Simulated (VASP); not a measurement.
# Y (P6_3/mmc) in VASP: notebook

Y is run at these levels: PBE; tasks: single point.

All numbers are computed with VASP 6.6.1; they aren't measurements. Logs are shortened: lines on timing, memory, paths and dates and some standing lists are left out, and cuts for length are marked.

## 1. The cell of the first run

It takes space group P6_3/mmc (No. 194, hexagonal). The conventional cell has a = 2.870 Å, b = 2.870 Å, c = 9.124 Å, α = 90.00°, β = 90.00°, γ = 120.00°. Within 3.7 Å of Y (site symmetry -3m) lie 12 Y at 2.82 to 2.87 Å. Within 3.7 Å of Y (site symmetry -6m2) lie 12 Y at 2.82 to 2.87 Å.

## 2. Single point, PBE (16.27 Å³/atom)

INCAR reads:

```
PREC = Accurate ; ENCUT = 520
EDIFF = 1E-7 ; ISMEAR = -1
SIGMA = 0.08 ; LREAL = False
LASPH = True ; NELM = 60
ALGO = Normal ; ISIF = 2
LWAVE = False ; LCHARG = False
GGA = PE ; NBANDS = 30
```

KPOINTS reads:

```
Automatic mesh
0
Gamma
  10 10 3
```

POSCAR reads:

```
Y
1.0
    2.8702305473      0.0000000000      0.0000000000
   -1.4351152737      2.4856925687      0.0000000000
    0.0000000000      0.0000000000      9.1237463633
Y
4
Direct
    0.0000000000      0.0000000000      0.0000000000
    0.0000000000      0.0000000000      0.5000000000
    0.3333333333      0.6666666667      0.2500000000
    0.6666666667      0.3333333333      0.7500000000
```

Potentials or basis: VASP PAW PBE potentials, release 64 (Y_sv).

The run is started by

```
$ cat potpaw_PBE.64/Y_sv/POTCAR > POTCAR
$ mpirun -np 1 vasp_std > vasp.out
```

OUTCAR:

```text
PREC = Accurate
   ENCUT = 520
   EDIFF = 1E-7
   ISMEAR = -1
   LREAL = False
   LASPH = True
   NELM = 60
   ISIF = 2
   GGA = PE

 ion  position               nearest neighbor table
   1  0.000  0.000  0.000-   3 2.82   4 2.82   4 2.82   3 2.82   4 2.82   3 2.82   3 4.02   4 4.02
                             3 4.02   4 4.02   3 4.02   4 4.02
   2  0.000  0.000  0.500-   3 2.82   4 2.82   4 2.82   3 2.82   4 2.82   3 2.82   3 4.02   4 4.02
                             3 4.02   4 4.02   3 4.02   4 4.02
   3  0.333  0.667  0.250-   1 2.82   2 2.82   1 2.82   2 2.82   1 2.82   2 2.82   1 4.02   2 4.02
                             1 4.02   2 4.02   1 4.02   2 4.02
   4  0.667  0.333  0.750-   1 2.82   2 2.82   1 2.82   2 2.82   1 2.82   2 2.82   1 4.02   2 4.02
                             1 4.02   2 4.02   1 4.02   2 4.02

  LATTYP: Found a hexagonal cell.
 ALAT       =     2.8702305473
 C/A-ratio  =     3.1787503523

  Lattice vectors:

 A1 = (   2.8702305473,   0.0000000000,   0.0000000000)
 A2 = (  -1.4351152737,   2.4856925687,   0.0000000000)
 A3 = (   0.0000000000,   0.0000000000,   9.1237463633)

Analysis of symmetry for initial positions (statically):
=====================================================================
 Subroutine PRICEL returns:
 Original cell was already a primitive cell.

 Routine SETGRP: Setting up the symmetry group for a
 hexagonal supercell.

 Subroutine GETGRP returns: Found 24 space group operations
 (whereof 12 operations were pure point group operations)
 out of a pool of 24 trial point group operations.

The static configuration has the point symmetry D_3d.
 The point group associated with its full space group is D_6h.

Analysis of symmetry for dynamics (positions and initial velocities):
=====================================================================
 Subroutine PRICEL returns:
 Original cell was already a primitive cell.

 Routine SETGRP: Setting up the symmetry group for a
 hexagonal supercell.

 Subroutine GETGRP returns: Found 24 space group operations
 (whereof 12 operations were pure point group operations)
 out of a pool of 24 trial point group operations.

The dynamic configuration has the point symmetry D_3d.
 The point group associated with its full space group is D_6h.

 Subroutine INISYM returns: Found 24 space group operations
 (whereof 12 operations are pure point group operations),
 and found     1 'primitive' translations

----------------------------------------------------------------------------------------

                                     Primitive cell

  volume of cell :      65.0935

  direct lattice vectors                    reciprocal lattice vectors
     2.870230547  0.000000000  0.000000000     0.348404068  0.201151183  0.000000000
    -1.435115274  2.485692569  0.000000000     0.000000000  0.402302365  0.000000000
     0.000000000  0.000000000  9.123746363     0.000000000  0.000000000  0.109604099

  length of vectors
     2.870230547  2.870230547  9.123746363     0.402302365  0.402302365  0.109604099

  position of ions in fractional coordinates (direct lattice)
     0.000000000  0.000000000  0.000000000
     0.000000000  0.000000000  0.500000000
     0.333333333  0.666666667  0.250000000
     0.666666667  0.333333333  0.750000000

  ion indices of the primitive-cell ions
   primitive index   ion index
                 1           1
                 2           2
                 3           3
                 4           4

----------------------------------------------------------------------------------------

 KPOINTS: Automatic mesh

Automatic generation of k-mesh.
 Grid dimensions read from file:
 generate k-points for:   10   10    3

 Generating k-lattice:

  Cartesian coordinates                     Fractional coordinates (reciprocal lattice)
     0.034840407  0.020115118  0.000000000     0.100000000  0.000000000  0.000000000
     0.000000000  0.040230237  0.000000000     0.000000000  0.100000000  0.000000000
     0.000000000  0.000000000  0.036534700     0.000000000  0.000000000  0.333333333

  Length of vectors
     0.040230237  0.040230237  0.036534700

  Shift w.r.t. Gamma in fractional coordinates (k-lattice)
     0.000000000  0.000000000  0.000000000

 Subroutine IBZKPT returns following result:
 ===========================================

 Found     28 irreducible k-points:

 Following reciprocal coordinates:
            Coordinates               Weight
  0.000000  0.000000  0.000000      1.000000
  0.100000  0.000000  0.000000      6.000000
  0.200000  0.000000  0.000000      6.000000
  0.300000  0.000000  0.000000      6.000000
  0.400000  0.000000  0.000000      6.000000
  0.500000  0.000000  0.000000      3.000000
[... 16 lines left out ...]
  0.300000  0.100000  0.333333     24.000000
  0.400000  0.100000  0.333333     24.000000
 [... further k-points ...]
   k-points           NKPTS =     28   k-points in BZ     NKDIM =     28   number of bands    NBANDS=     30
   number of dos      NEDOS =    301   number of ions     NIONS =      4
   total plane-waves  NPLWV =  40320
   dimension x,y,z NGX =    24 NGY =   24 NGZ =   70
   dimension x,y,z NGXF=    48 NGYF=   48 NGZF=  140
   ions per type =               4
   NGX,Y,Z   is equivalent  to a cutoff of  13.90, 13.90, 12.75 a.u.
   NGXF,Y,Z  is equivalent  to a cutoff of  27.80, 27.80, 25.51 a.u.
 SYSTEM =  unknown system
   PREC   = accura    normal or accurate (medium, high low for compatibility)
   ISTART =      0    job   : 0-new  1-cont  2-samecut
   ICHARG =      2    charge: 1-file 2-atom 10-const
   ISPIN  =      1    spin polarized calculation?
   LNONCOLLINEAR =      F non collinear calculations
   LSORBIT =      F    spin-orbit coupling
   LASPH  =      T    aspherical Exc in radial PAW
   ENCUT  =  520.0 eV  38.22 Ry    6.18 a.u.   5.34  5.34 16.96*2*pi/ulx,y,z
   NELM   =     60;   NELMIN=  2; NELMDL= -5     # of ELM steps
   EDIFF  = 0.1E-06   stopping-criterion for ELM
   LREAL  =      F    real-space projection
   EDIFFG = 0.1E-05   stopping-criterion for IOM
   NSW    =      0    number of steps for IOM
   IBRION =     -1    ionic relax: 0-MD 1-quasi-New 2-CG
   NFREE  =      0    steps in history (QN), initial steepest desc. (CG)
   ISIF   =      2    stress and relaxation
   ISYM   =      2    0-nonsym 1-usesym 2-fastsym
   POTIM  = 0.5000    time-step for ionic-motion
   TEBEG  =    0.0;   TEEND  =   0.0 temperature during run
   PSTRESS=    0.0 pullay stress
   NELECT =      44.0000    total number of electrons
   NUPDOWN=      -1.0000    fix difference up-down
   EMIN   =  10.00;   EMAX   =-10.00  energy-range for DOS
   EFERMI =   0.00;   METHOD = LEGACY
   ISMEAR =    -1;   SIGMA  =   0.08  broadening in eV -4-tet -1-fermi 0-gaus
   EFERMI_NEDOS =   21; number of points for ismear=-14 and -15
   IALGO  =     38    algorithm
   IMIX   =      4    mixing-type and parameters
     AMIX     =   0.40;   BMIX     =  1.00
     AMIX_MAG =   1.60;   BMIX_MAG =  1.00
  volume/ion in A,a.u.               =      16.27       109.82
  Fermi-wavevector in a.u.,A,eV,Ry     =   1.436746  2.715056 28.085668  2.064238
  Thomas-Fermi vector in A             =   2.555900
   LORBIT       =      0    0 simple, 1 ext, 2 COOP (PROOUT), +10 PAW based schemes
   GGA     = PE    functional components
   LHFCALC =     F    Hartree Fock is set to
   AEXX    =    0.0000 exact exchange contribution
   IVDW    =     0    specifies the selected vdW correction
   LEPSILON=     F    determine dielectric tensor
   LRPA    =     F    only Hartree local field effects (RPA)
 non-spin polarized calculation
  energy-cutoff  :      520.00
  volume of cell :       65.09
 maximum number of plane-waves:      1766
 NGX is ok and might be reduce to    24

 number of electron      43.9999998 magnetization

 Free energy of the ion-electron system (eV)
  ---------------------------------------------------
  ext. energy  EPLUGINS =         0.00000000
  ---------------------------------------------------
  free energy    TOTEN  =       -16.09828743 eV

  energy without entropy =      -16.03324718  energy(sigma->0) =      -16.06576731

 E-fermi :   7.4799     XC(G=0): -12.5843

 val. band max:        7.4262293685   @ k =   0.3000   0.3000   0.3333
 cond. band min:       7.4831765184   @ k =   0.3000   0.3000   0.0000
 fundamental gap:      0.0569471499
 Fermi energy:         7.4798714850

 k-point     1 :       0.0000    0.0000    0.0000
  band No.  band energies     occupation
      1     -34.9748      2.00000
      2     -34.5296      2.00000
      3     -34.4641      2.00000
      4     -33.9658      2.00000
      5     -16.8056      2.00000
      6     -14.9323      2.00000
[... 22 lines left out ...]
     29      10.0218      0.00000
     30      10.2931      0.00000

 k-point     2 :       0.1000    0.0000    0.0000
  band No.  band energies     occupation
      1     -34.9054      2.00000
      2     -34.4770      2.00000
      3     -34.4116      2.00000
      4     -33.9345      2.00000
      5     -16.6928      2.00000
      6     -14.9751      2.00000
[... 22 lines left out ...]
     29      10.4867      0.00000
     30      10.6720      0.00000

 k-point     3 :       0.2000    0.0000    0.0000
  band No.  band energies     occupation
      1     -34.7143      2.00000
      2     -34.3365      2.00000
      3     -34.2710      2.00000
      4     -33.8568      2.00000
      5     -16.3734      2.00000
      6     -15.2296      2.00000
[... 22 lines left out ...]
     29      10.4581      0.00000
     30      11.0959      0.00000

 k-point     4 :       0.3000    0.0000    0.0000
  band No.  band energies     occupation
      1     -34.4516      2.00000
      2     -34.1562      2.00000
      3     -34.0909      2.00000
      4     -33.7755      2.00000
      5     -16.0041      2.00000
      6     -15.8304      2.00000
[... 616 lines left out ...]
     29      10.4994      0.00000
     30      11.1412      0.00000

 k-point    23 :       0.3000    0.1000    0.3333
  band No.  band energies     occupation
      1     -34.2508      2.00000
      2     -34.1568      2.00000
      3     -33.8805      2.00000
      4     -33.7811      2.00000
      5     -16.1308      2.00000
      6     -15.9267      2.00000
[... 22 lines left out ...]
     29      10.9184      0.00000
     30      11.4648      0.00000

 k-point    24 :       0.4000    0.1000    0.3333
  band No.  band energies     occupation
      1     -34.0624      2.00000
      2     -34.0039      2.00000
      3     -33.8238      2.00000
      4     -33.7636      2.00000
      5     -16.4231      2.00000
      6     -16.3392      2.00000
[... 22 lines left out ...]
     29      12.0718      0.00000
     30      12.6747      0.00000

 [... further k-points ...]

------------------------ aborting loop because EDIFF is reached ----------------------------------------

  FORCE on cell =-STRESS in cart. coord.  units (eV):
  Direction    XX          YY          ZZ          XY          YZ          ZX
  --------------------------------------------------------------------------------------
  -------------------------------------------------------------------------------------
  Total       31.1506688     31.1506688     31.2296848     -0.0000000     -0.0000000     -0.0000000
  in kB      766.7266482    766.7266482    768.6715092     -0.0000000     -0.0000000     -0.0000000
  external PRESSURE =     767.3749352 kB  Pullay stress =       0.0000000 kB

 VOLUME and BASIS-vectors are now :
 -----------------------------------------------------------------------------
  energy-cutoff  :      520.00
  volume of cell :       65.09
      direct lattice vectors                 reciprocal lattice vectors
     2.870230547  0.000000000  0.000000000     0.348404068  0.201151183  0.000000000
    -1.435115274  2.485692569  0.000000000     0.000000000  0.402302365  0.000000000
     0.000000000  0.000000000  9.123746363     0.000000000  0.000000000  0.109604099

 POSITION                                       TOTAL-FORCE (eV/Angst)
 -----------------------------------------------------------------------------------
      0.00000      0.00000      0.00000        -0.000000      0.000000      0.000000
      0.00000      0.00000      4.56187        -0.000000      0.000000      0.000000
     -0.00000      1.65713      2.28094        -0.000000      0.000000      0.000000
      1.43512      0.82856      6.84281         0.000000     -0.000000      0.000000
 -----------------------------------------------------------------------------------
    total drift:                               -0.000000      0.000000      0.000000

  FREE ENERGIE OF THE ION-ELECTRON SYSTEM (eV)
  ---------------------------------------------------
  free  energy   TOTEN  =       -16.0982874313 eV

  energy  without entropy=      -16.0332471799  energy(sigma->0) =      -16.06576731
```

Wall time 79 s (1 thread of AMD EPYC 9755, shared host); peak memory 0.18 GiB.

Results:

```yaml
Free_energy: -16.0983 eV
Pressure: 76.7 GPa
Band_gap_on_the_k_mesh: zero (bands 22 and 23 overlap by 2.17 eV)
```

Levels at points of the mesh, in eV from the Fermi level:
```csv
k point,band 19,band 20,band 21,band 22,band 23,band 24,band 25,band 26
"(0.00, 0.00, 0.00)",-2.58,-2.57,1.53,1.53,1.62,1.67,1.67,1.72
"(0.50, 0.00, 0.00)",-3.15,-2.23,-1.56,-0.57,-0.50,0.99,1.38,2.62
```

Caveat: the cell stands under pressure.

## 3. Single point, PBE

This run uses another cell than the first one, of 19.53 Å³/atom.

INCAR reads:

```
ALGO = Normal
EDIFF = 1E-6
ENCUT = 520
GGA = PE
ISIF = 2
ISMEAR = -1
LASPH = True
LCHARG = True
LELF = True
LREAL = False
LVHAR = True
LWAVE = False
NBANDS = 30
NELM = 100
PREC = Accurate
SIGMA = 0.08
```

KPOINTS reads:

```
k-points
0
Gamma
  10 10 3
```

POSCAR reads:

```
Y
1.0
    3.0403597941      0.0000000000      0.0000000000
   -1.5201798970      2.6330288184      0.0000000000
    0.0000000000      0.0000000000      9.7574885999
Y
4
Direct
    0.0000000000      0.0000000000      0.0000000000
    0.0000000000      0.0000000000      0.5000000000
    0.3333333333      0.6666666667      0.2500000000
    0.6666666667      0.3333333333      0.7500000000
```

Potentials or basis: VASP PAW PBE potentials, release 64 (Y_sv).

The run is started by

```
$ cat potpaw_PBE.64/Y_sv/POTCAR > POTCAR
$ mpirun -np 1 vasp_std > vasp.out
```

Run time: 80 s. Hardware: 1 thread of AMD EPYC 9755, shared host; peak memory 0.2 GiB.

The run converged. Its results:

| Quantity | Value |
| --- | --- |
| Free energy | -20.8469 eV |
| Pressure | 43.3 GPa |
| Band gap on the k mesh | zero (bands 22 and 23 overlap by 2.30 eV) |

Stress tensor (GPa, compression positive):
```
43.41  0.00  0.00
 0.00 43.41  0.00
 0.00  0.00 43.15
```

Levels at points of the mesh, in eV from the Fermi level:
```tsv
k point	band 18	band 19	band 20	band 21	band 22	band 23	band 24	band 25	band 26	band 27
(0.00, 0.00, 0.00)	-2.93	-2.91	-2.80	1.13	1.21	1.75	1.75	1.87	1.87	2.31
(0.50, 0.00, 0.00)	-3.01	-2.53	-1.74	-1.10	-0.55	-0.44	0.83	1.65	1.77	3.06
```

Caveat: the cell stands under pressure.

[end of part 1 of 2]

The gap in the log of VASP goes by the Fermi energy; the results here count the filled bands.